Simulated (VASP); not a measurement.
A run of VASP 6.6.1:

INCAR

```
SYSTEM = GaN
PREC = Accurate ; ENCUT = 520
EDIFF = 1E-6 ; ISMEAR = 0
SIGMA = 0.04 ; LREAL = .FALSE.
LASPH = .TRUE. ; NELM = 120
ALGO = Normal ; ISIF = 2
LWAVE = .FALSE. ; LCHARG = .FALSE.
LDIPOL = .TRUE. ; IDIPOL = 3
DIPOL = 0.5 0.5 0.655 ; GGA = PE
IVDW = 13 ; NBANDS = 16
GGA_COMPAT = .FALSE. ; NELMDL = -8
```

The input KPOINTS:

```
Automatic mesh
0
G
  12 12 1
  0 0 0
```

Contents of POSCAR:

```
GaN
1.0
    3.2593666349      0.0000000000      0.0000000000
   -1.6296833174      2.8226943061      0.0000000000
    0.0000000000      0.0000000000     21.3200000000
Ga N
1 1
Direct
    0.3333333333      0.6666666667      0.6546971968
    0.6666666667      0.3333333333      0.6561409041
```

Potentials or basis: VASP PAW PBE potentials, release 64 (Ga_d, N).

Command:

```console
$ cat potpaw_PBE.64/Ga_d/POTCAR potpaw_PBE.64/N/POTCAR > POTCAR
$ mpirun -np 1 vasp_std > vasp.out
```

Hardware: 1 thread of Intel Xeon 8481C, with other jobs on the host.

**Question.** Estimate the wall time of this run.

**Answer.** It took 2.2 min on 1 thread of Intel Xeon 8481C, with other jobs on the host, peak memory 0.31 GiB. Counts: scf iterations 25, k points 19.
